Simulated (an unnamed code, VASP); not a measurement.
# Two plane-wave programs on MgO

Contents of INCAR:

```
SYSTEM = MgO
PREC = Accurate
ENCUT = 520
EDIFF = 1E-6
ISMEAR = 0
SIGMA = 0.02
LREAL = .FALSE.
LASPH = .TRUE.
NELM = 120
ALGO = Normal
ISIF = 2
LWAVE = .FALSE.
LCHARG = .FALSE.
LDIPOL = .TRUE.
IDIPOL = 3
DIPOL = 0.5 0.5 0.500
GGA = PE
IVDW = 12
NBANDS = 11
GGA_COMPAT = .FALSE.
NELMDL = -8
```

Contents of KPOINTS:

```
regular mesh
0
G
  9 9 1
  0 0 0
```

Contents of POSCAR:

```
MgO
1.0
    3.2990000000      0.0000000000      0.0000000000
   -1.6495000000      2.8570178071      0.0000000000
    0.0000000000      0.0000000000     28.0000000000
Mg O
1 1
Direct
    0.3333333333      0.6666666667      0.5076607143
    0.6666666667      0.3333333333      0.4923392857
```

Input for the unnamed code:

```yaml
crystal:
  lattice:
    - [3.299, 0.0, 0.0]
    - [-1.6495, 2.8570178071, 0.0]
    - [0.0, 0.0, 28.0]
  atoms:
    - { symbol: Mg, position: [0.3333333333, 0.6666666667, 0.5076607143] }
    - { symbol: O, position: [0.6666666667, 0.3333333333, 0.4923392857] }
  periodic: [true, true, false]
basis:
  ecutwfc: 420
kpoints:
  mp_grid: { grid: [9, 9, 1] }
hamiltonian:
  xc: pbe
  dispersion: d3bj
scf:
  occupations: { method: gaussian, width: 0.02 }
output:
  forces: true
  stress: true
  eigenvalues: true
```

Alike in both runs: task single point; functional PBE; dispersion D3(BJ); k mesh 9 × 9 × 1; occupations gaussian, width 0.02 eV; no spin polarisation.

|  | VASP | unnamed code |
| --- | --- | --- |
| version | VASP 6.6.1 | unnamed code |
| potentials or method | VASP PAW PBE potentials, release 64 (Mg, O) | scalar-relativistic, plane waves, PAW |
| plane-wave cutoff (eV) | 520 | 420 |
| valence electrons in the cell | 8 | 16 |

```csv
,VASP,unnamed code,unnamed code less VASP
gap on the k mesh at the Fermi level (eV),2.18,2.20,+0.016
least direct gap on the mesh (eV),2.26,2.28,+0.017
rms of the force components (eV/Å),1.208,1.188,-0.0203
```

Atom by atom the forces differ by 0.020 eV/Å (rms over components). VASP's potentials hold 8 valence electrons a cell and the unnamed code's 16, so a difference there can come from the potentials and not from the codes.

Run times:

|  | unnamed code | VASP |
| --- | --- | --- |
| wall time | 5.7 s | not given |
| run on | 1 thread | 1 core |
| processor | Arm Neoverse N1 | Intel Xeon 8259CL |
| launch command | `dft run input.yaml --threads 1 --pin off --max-ram 3072MiB --backend cpu --events-out ev --progress --plain --runs-dir out` | `mpirun -np 1 vasp_std > vasp.out` |

Each time is that of a single run on a shared host, so it is rough. A time includes anything else that the run computed. The unnamed code was a development build.
